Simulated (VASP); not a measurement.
# CaS in VASP: further runs

CaS is run at these levels: PBE; tasks: single point.

All numbers are computed with VASP 6.6.1; they aren't measurements. Logs are shortened: lines on timing, memory, paths and dates and some standing lists are left out, and cuts for length are marked.

### Step 1. The cell of the first run

The cell holds a slab with vacuum, 8 atoms: a = 4.021 Å, b = 4.021 Å, c = 26.529 Å, α = 90.00°, β = 90.00°, γ = 90.00°.

### Step 2. Single point, PBE

Contents of INCAR:

```
SYSTEM = CaS
ALGO     = Normal         ! electronic algorithm
DIPOL    = 0.5 0.5 0.500
EDIFF    = 1E-6           ! SCF threshold, eV
ENCUT    = 400            ! plane-wave cutoff, eV
GGA      = PE             ! functional
GGA_COMPAT= .False.      
IDIPOL   = 3            
ISIF     = 2              ! what is computed and relaxed
ISMEAR   = 0              ! smearing method
LASPH    = .True.         ! aspherical terms in the spheres
LCHARG   = .False.        ! write CHGCAR
LDIPOL   = .True.       
LREAL    = .False.        ! projectors in reciprocal space
LWAVE    = .False.        ! write WAVECAR
NBANDS   = 42             ! bands
NELM     = 120            ! most SCF steps
NELMDL   = -8           
PREC     = Accurate       ! precision mode
SIGMA    = 0.05           ! smearing width, eV
```

Contents of KPOINTS:

```
k-points
0
Gamma
  7 7 1
  0 0 0
```

Contents of POSCAR:

```
CaS
1.0
    4.0206091600      0.0000000000      0.0000000000
    0.0000000000      4.0206091600      0.0000000000
    0.0000000000      0.0000000000     26.5289997494
Ca S
4 4
Direct
    0.5000000000      0.5000000000      0.3392513885
    0.0000000000      0.0000000000      0.4464171295
    0.5000000000      0.5000000000      0.5549123695
    0.0000000000      0.0000000000      0.6590685876
    0.0000000000      0.0000000000      0.3392513885
    0.5000000000      0.5000000000      0.4464171295
    0.0000000000      0.0000000000      0.5540382172
    0.5000000000      0.5000000000      0.6632317923
```

Potentials or basis: VASP PAW PBE potentials, release 64 (Ca_sv, S).

Started as:

```sh
$ cat potpaw_PBE.64/Ca_sv/POTCAR potpaw_PBE.64/S/POTCAR > POTCAR
$ mpirun -np 1 vasp_std > vasp.out
```

OUTCAR:

```text
SYSTEM = CaS
   EDIFF = 1E-6
   ENCUT = 400
   GGA = PE
   ISIF = 2
   ISMEAR = 0
   LASPH = .True.
   LREAL = .False.
   NELM = 120
   NELMDL = -8
   PREC = Accurate

 ion  position               nearest neighbor table
   1  0.500  0.500  0.339-   6 2.84   5 2.84   5 2.84   5 2.84   5 2.84
   2  0.000  0.000  0.446-   5 2.84   6 2.84   6 2.84   6 2.84   6 2.84   7 2.86
   3  0.500  0.500  0.555-   7 2.84   7 2.84   7 2.84   7 2.84   8 2.87   6 2.88
   4  0.000  0.000  0.659-   7 2.79   8 2.85   8 2.85   8 2.85   8 2.85
   5  0.000  0.000  0.339-   2 2.84   1 2.84   1 2.84   1 2.84   1 2.84
   6  0.500  0.500  0.446-   1 2.84   2 2.84   2 2.84   2 2.84   2 2.84   3 2.88
   7  0.000  0.000  0.554-   4 2.79   3 2.84   3 2.84   3 2.84   3 2.84   2 2.86
   8  0.500  0.500  0.663-   4 2.85   4 2.85   4 2.85   4 2.85   3 2.87

  LATTYP: Found a simple tetragonal cell.
 ALAT       =     4.0206091600
 C/A-ratio  =     6.5982538202

  Lattice vectors:

 A1 = (   4.0206091600,   0.0000000000,   0.0000000000)
 A2 = (   0.0000000000,   4.0206091600,   0.0000000000)
 A3 = (   0.0000000000,   0.0000000000,  26.5289997494)

Analysis of symmetry for initial positions (statically):
=====================================================================
 Subroutine PRICEL returns:
 Original cell was already a primitive cell.

 Routine SETGRP: Setting up the symmetry group for a
 simple tetragonal supercell.

 Subroutine GETGRP returns: Found  8 space group operations
 (whereof  8 operations were pure point group operations)
 out of a pool of 16 trial point group operations.

The static configuration has the point symmetry C_4v.

Analysis of symmetry for dynamics (positions and initial velocities):
=====================================================================
 Subroutine PRICEL returns:
 Original cell was already a primitive cell.

 Routine SETGRP: Setting up the symmetry group for a
 simple tetragonal supercell.

 Subroutine GETGRP returns: Found  8 space group operations
 (whereof  8 operations were pure point group operations)
 out of a pool of 16 trial point group operations.

The dynamic configuration has the point symmetry C_4v.

 Subroutine INISYM returns: Found  8 space group operations
 (whereof  8 operations are pure point group operations),
 and found     1 'primitive' translations

----------------------------------------------------------------------------------------

                                     Primitive cell

  volume of cell :     428.8492

  direct lattice vectors                    reciprocal lattice vectors
     4.020609160  0.000000000  0.000000000     0.248718530  0.000000000  0.000000000
     0.000000000  4.020609160  0.000000000     0.000000000  0.248718530  0.000000000
     0.000000000  0.000000000 26.528999749     0.000000000  0.000000000  0.037694599

  length of vectors
     4.020609160  4.020609160 26.528999749     0.248718530  0.248718530  0.037694599

  position of ions in fractional coordinates (direct lattice)
     0.500000000  0.500000000  0.339251389
     0.000000000  0.000000000  0.446417129
     0.500000000  0.500000000  0.554912370
     0.000000000  0.000000000  0.659068588
     0.000000000  0.000000000  0.339251389
     0.500000000  0.500000000  0.446417129
     0.000000000  0.000000000  0.554038217
     0.500000000  0.500000000  0.663231792

  ion indices of the primitive-cell ions
   primitive index   ion index
                 1           1
                 2           2
                 3           3
                 4           4
                 5           5
                 6           6
                 7           7
                 8           8

----------------------------------------------------------------------------------------

 KPOINTS: k-points

Automatic generation of k-mesh.
 Grid dimensions read from file:
 generate k-points for:    7    7    1

 Generating k-lattice:

  Cartesian coordinates                     Fractional coordinates (reciprocal lattice)
     0.035531219  0.000000000  0.000000000     0.142857143  0.000000000  0.000000000
     0.000000000  0.035531219  0.000000000     0.000000000  0.142857143  0.000000000
     0.000000000  0.000000000  0.037694599     0.000000000  0.000000000  1.000000000

  Length of vectors
     0.035531219  0.035531219  0.037694599

  Shift w.r.t. Gamma in fractional coordinates (k-lattice)
     0.000000000  0.000000000  0.000000000

 Subroutine IBZKPT returns following result:
 ===========================================

 Found     10 irreducible k-points:

 Following reciprocal coordinates:
            Coordinates               Weight
  0.000000  0.000000  0.000000      1.000000
  0.142857  0.000000  0.000000      4.000000
  0.285714  0.000000  0.000000      4.000000
  0.428571  0.000000  0.000000      4.000000
  0.142857  0.142857  0.000000      4.000000
  0.285714  0.142857  0.000000      8.000000
  0.428571  0.142857  0.000000      8.000000
  0.285714  0.285714  0.000000      4.000000
  0.428571  0.285714  0.000000      8.000000
  0.428571  0.428571  0.000000      4.000000
   k-points           NKPTS =     10   k-points in BZ     NKDIM =     10   number of bands    NBANDS=     42
   number of dos      NEDOS =    301   number of ions     NIONS =      8
   total plane-waves  NPLWV = 141120
   dimension x,y,z NGX =    28 NGY =   28 NGZ =  180
   dimension x,y,z NGXF=    56 NGYF=   56 NGZF=  360
   ions per type =               4   4
   NGX,Y,Z   is equivalent  to a cutoff of  11.58, 11.58, 11.28 a.u.
   NGXF,Y,Z  is equivalent  to a cutoff of  23.16, 23.16, 22.56 a.u.
 SYSTEM =  CaS
   PREC   = accura    normal or accurate (medium, high low for compatibility)
   ISTART =      0    job   : 0-new  1-cont  2-samecut
   ICHARG =      2    charge: 1-file 2-atom 10-const
   ISPIN  =      1    spin polarized calculation?
   LNONCOLLINEAR =      F non collinear calculations
   LSORBIT =      F    spin-orbit coupling
   LASPH  =      T    aspherical Exc in radial PAW
   ENCUT  =  400.0 eV  29.40 Ry    5.42 a.u.   6.56  6.56 43.26*2*pi/ulx,y,z
   NELM   =    120;   NELMIN=  2; NELMDL= -8     # of ELM steps
   EDIFF  = 0.1E-05   stopping-criterion for ELM
   LREAL  =      F    real-space projection
   EDIFFG = 0.1E-04   stopping-criterion for IOM
   NSW    =      0    number of steps for IOM
   IBRION =     -1    ionic relax: 0-MD 1-quasi-New 2-CG
   NFREE  =      0    steps in history (QN), initial steepest desc. (CG)
   ISIF   =      2    stress and relaxation
   ISYM   =      2    0-nonsym 1-usesym 2-fastsym
   POTIM  = 0.5000    time-step for ionic-motion
   TEBEG  =    0.0;   TEEND  =   0.0 temperature during run
   PSTRESS=    0.0 pullay stress
   NELECT =      64.0000    total number of electrons
   NUPDOWN=      -1.0000    fix difference up-down
   EMIN   =  10.00;   EMAX   =-10.00  energy-range for DOS
   EFERMI =   0.00;   METHOD = LEGACY
   ISMEAR =     0;   SIGMA  =   0.05  broadening in eV -4-tet -1-fermi 0-gaus
   EFERMI_NEDOS =   21; number of points for ismear=-14 and -15
   IALGO  =     38    algorithm
   IMIX   =      4    mixing-type and parameters
     AMIX     =   0.40;   BMIX     =  1.00
     AMIX_MAG =   1.60;   BMIX_MAG =  1.00
  volume/ion in A,a.u.               =      53.61       361.75
  Fermi-wavevector in a.u.,A,eV,Ry     =   0.868360  1.640963 10.259468  0.754050
  Thomas-Fermi vector in A             =   1.987027
   LORBIT       =      0    0 simple, 1 ext, 2 COOP (PROOUT), +10 PAW based schemes
   GGA     = PE    functional components
   LHFCALC =     F    Hartree Fock is set to
   AEXX    =    0.0000 exact exchange contribution
   IVDW    =     0    specifies the selected vdW correction
   LEPSILON=     F    determine dielectric tensor
   LRPA    =     F    only Hartree local field effects (RPA)
 non-spin polarized calculation
 Gauss-broadening in eV      SIGMA  =   0.05
  energy-cutoff  :      400.00
  volume of cell :      428.85
 maximum number of plane-waves:      7847
 NGX is ok and might be reduce to    28

 dipolmoment           0.000000      0.000000     -0.000001 electrons x Angstroem

 number of electron      63.9999996 magnetization

 dipolmoment           0.000000      0.000000      0.039634 electrons x Angstroem

 Free energy of the ion-electron system (eV)
  ---------------------------------------------------
  ext. energy  EPLUGINS =         0.00000000
  ---------------------------------------------------
  free energy    TOTEN  =       -40.59216789 eV

  energy without entropy =      -40.59216789  energy(sigma->0) =      -40.59216789

 E-fermi :  -1.1650     XC(G=0):  -4.4983

 val. band max:       -1.4701051954   @ k =   0.0000   0.0000   0.0000
 cond. band min:       1.0098315818   @ k =   0.0000   0.0000   0.0000
 fundamental gap:      2.4799367772
 Fermi energy:        -1.1650392969

 k-point     1 :       0.0000    0.0000    0.0000
  band No.  band energies     occupation
      1     -41.1173      2.00000
      2     -40.9138      2.00000
      3     -40.6472      2.00000
      4     -40.5925      2.00000
      5     -22.2317      2.00000
      6     -22.0676      2.00000
[... 34 lines left out ...]
     41       3.0925      0.00000
     42       3.3118      0.00000

 k-point     2 :       0.1429    0.0000    0.0000
  band No.  band energies     occupation
      1     -41.1165      2.00000
      2     -40.9131      2.00000
      3     -40.6464      2.00000
      4     -40.5918      2.00000
      5     -22.2306      2.00000
      6     -22.0847      2.00000
[... 34 lines left out ...]
     41       3.3871      0.00000
     42       3.4981      0.00000

 k-point     3 :       0.2857    0.0000    0.0000
  band No.  band energies     occupation
      1     -41.1149      2.00000
      2     -40.9115      2.00000
      3     -40.6446      2.00000
      4     -40.5902      2.00000
      5     -22.2283      2.00000
      6     -22.1225      2.00000
[... 34 lines left out ...]
     41       3.7964      0.00000
     42       3.8907      0.00000

 k-point     4 :       0.4286    0.0000    0.0000
  band No.  band energies     occupation
      1     -41.1136      2.00000
      2     -40.9101      2.00000
      3     -40.6432      2.00000
      4     -40.5890      2.00000
      5     -22.2265      2.00000
      6     -22.1524      2.00000
[... 34 lines left out ...]
     41       4.1190      0.00000
     42       4.2238      0.00000

 k-point     5 :       0.1429    0.1429    0.0000
  band No.  band energies     occupation
      1     -41.1158      2.00000
      2     -40.9124      2.00000
      3     -40.6456      2.00000
      4     -40.5911      2.00000
      5     -22.2295      2.00000
      6     -22.0851      2.00000
[... 34 lines left out ...]
     41       3.4181      0.00000
     42       3.5490      0.00000

 k-point     6 :       0.2857    0.1429    0.0000
  band No.  band energies     occupation
      1     -41.1142      2.00000
      2     -40.9108      2.00000
      3     -40.6439      2.00000
      4     -40.5895      2.00000
      5     -22.2270      2.00000
      6     -22.1187      2.00000
[... 34 lines left out ...]
     41       3.9521      0.00000
     42       4.0036      0.00000

 k-point     7 :       0.4286    0.1429    0.0000
  band No.  band energies     occupation
      1     -41.1130      2.00000
      2     -40.9095      2.00000
      3     -40.6425      2.00000
      4     -40.5883      2.00000
      5     -22.2250      2.00000
      6     -22.1471      2.00000
[... 34 lines left out ...]
     41       4.1584      0.00000
     42       4.4251      0.00000

 k-point     8 :       0.2857    0.2857    0.0000
  band No.  band energies     occupation
      1     -41.1127      2.00000
      2     -40.9092      2.00000
      3     -40.6423      2.00000
      4     -40.5880      2.00000
      5     -22.2240      2.00000
      6     -22.1136      2.00000
[... 34 lines left out ...]
     41       3.9532      0.00000
     42       4.0740      0.00000

 k-point     9 :       0.4286    0.2857    0.0000
  band No.  band energies     occupation
      1     -41.1115      2.00000
      2     -40.9080      2.00000
      3     -40.6409      2.00000
      4     -40.5867      2.00000
      5     -22.2217      2.00000
      6     -22.1352      2.00000
[... 34 lines left out ...]
     41       4.4403      0.00000
     42       4.5707      0.00000

 k-point    10 :       0.4286    0.4286    0.0000
  band No.  band energies     occupation
      1     -41.1103      2.00000
      2     -40.9067      2.00000
      3     -40.6397      2.00000
      4     -40.5854      2.00000
      5     -22.2191      2.00000
      6     -22.1263      2.00000
[... 34 lines left out ...]
     41       4.3135      0.00000
     42       4.4323      0.00000

------------------------ aborting loop because EDIFF is reached ----------------------------------------

 vacuum level on the upper side and lower side of the slab       (xc-potential included)         0.090        -0.334

  FORCE on cell =-STRESS in cart. coord.  units (eV):
  Direction    XX          YY          ZZ          XY          YZ          ZX
  --------------------------------------------------------------------------------------
  -------------------------------------------------------------------------------------
  Total       -1.2816100     -1.2816100     -0.0112678      0.0000000      0.0000000      0.0000000
  in kB       -4.7880854     -4.7880854     -0.0420964      0.0000000      0.0000000      0.0000000
  external PRESSURE =      -3.2060891 kB  Pullay stress =       0.0000000 kB

 VOLUME and BASIS-vectors are now :
 -----------------------------------------------------------------------------
  energy-cutoff  :      400.00
  volume of cell :      428.85
      direct lattice vectors                 reciprocal lattice vectors
     4.020609160  0.000000000  0.000000000     0.248718530  0.000000000  0.000000000
     0.000000000  4.020609160  0.000000000     0.000000000  0.248718530  0.000000000
     0.000000000  0.000000000 26.528999749     0.000000000  0.000000000  0.037694599

 POSITION                                       TOTAL-FORCE (eV/Angst)
 -----------------------------------------------------------------------------------
      2.01030      2.01030      9.00000        -0.000000      0.000000      0.366622
      0.00000      0.00000     11.84300         0.000000     -0.000000     -0.040589
      2.01030      2.01030     14.72127        -0.000000     -0.000000      0.015203
      0.00000      0.00000     17.48443        -0.000000     -0.000000      0.031659
      0.00000      0.00000      9.00000        -0.000000     -0.000000     -0.327853
      2.01030      2.01030     11.84300        -0.000000      0.000000     -0.021958
      0.00000      0.00000     14.69808         0.000000     -0.000000     -0.020718
      2.01030      2.01030     17.59488        -0.000000     -0.000000     -0.002368
 -----------------------------------------------------------------------------------
    total drift:                                0.000000      0.000000     -0.000147

  FREE ENERGIE OF THE ION-ELECTRON SYSTEM (eV)
  ---------------------------------------------------
  free  energy   TOTEN  =       -40.5921678883 eV

  energy  without entropy=      -40.5921678883  energy(sigma->0) =      -40.59216789

 vacuum level on the upper side and lower side of the slab         3.331         2.902
```

Run time: 4.8 min. Hardware: 1 thread of Intel Xeon Platinum 8488C (Sapphire Rapids), shared host; peak memory 0.41 GiB.

What came out:

```yaml
Free_energy: -40.5922 eV
Largest_force: 0.367 eV/Å
Band_gap_on_the_k_mesh: 2.48 eV
```

Forces in eV/Å, atoms in the order of the input:
```
Ca   0.000  0.000  0.367
Ca   0.000  0.000 -0.041
Ca   0.000  0.000  0.015
Ca   0.000  0.000  0.032
S    0.000  0.000 -0.328
S    0.000  0.000 -0.022
S    0.000  0.000 -0.021
S    0.000  0.000 -0.002
```

Levels at points of the mesh, in eV from the valence-band top:
```tsv
k point	band 28	band 29	band 30	band 31	band 32	band 33	band 34	band 35	band 36	band 37
(0.00, 0.00, 0.00)	-0.44	-0.16	-0.16	0.00	0.00	2.48	2.82	3.19	3.40	3.67
```

### Step 3. Single point, PBE

Contents of INCAR:

```
SYSTEM = CaS
PREC = Accurate
ENCUT = 400
EDIFF = 1E-6
ISMEAR = 0
SIGMA = 0.05
LREAL = .False.
LASPH = .True.
NELM = 120
ALGO = Normal
ISIF = 2
LWAVE = .False.
LCHARG = .False.
LDIPOL = .True.
IDIPOL = 3
DIPOL = 0.5 0.5 0.500
GGA = PE
NBANDS = 42
GGA_COMPAT = .False.
NELMDL = -8
```

Contents of KPOINTS:

```
Automatic mesh
0
Gamma
  18 18 1
  0 0 0
```

POSCAR is that of step 2.

Potentials or basis: VASP PAW PBE potentials, release 64 (Ca_sv, S).

Started as:

```sh
$ cat potpaw_PBE.64/Ca_sv/POTCAR potpaw_PBE.64/S/POTCAR > POTCAR
$ mpirun -np 1 vasp_std > vasp.out
```

Run time: 21 min. Hardware: 1 thread of Intel Xeon Platinum 8488C (Sapphire Rapids), shared host; peak memory 0.7 GiB.

The run converged. Its results:

- Free energy: -40.5924 eV
- Largest force: 0.367 eV/Å
- Band gap on the k mesh: 2.48 eV

Forces in eV/Å, atoms in the order of the input:
```
Ca   0.000  0.000  0.367
Ca   0.000  0.000 -0.041
Ca   0.000  0.000  0.015
Ca   0.000  0.000  0.032
S    0.000  0.000 -0.328
S    0.000  0.000 -0.022
S    0.000  0.000 -0.021
S    0.000  0.000 -0.002
```

Levels at points of the mesh, in eV from the valence-band top:
```tsv
k point	band 28	band 29	band 30	band 31	band 32	band 33	band 34	band 35	band 36	band 37
(0.00, 0.00, 0.00)	-0.44	-0.16	-0.16	0.00	0.00	2.48	2.82	3.19	3.40	3.67
(0.50, 0.00, 0.00)	-1.10	-1.00	-0.97	-0.83	-0.82	4.21	4.46	5.09	5.10	5.27
(0.50, 0.50, 0.00)	-1.25	-0.96	-0.96	-0.60	-0.44	2.73	2.73	3.73	3.73	5.16
```
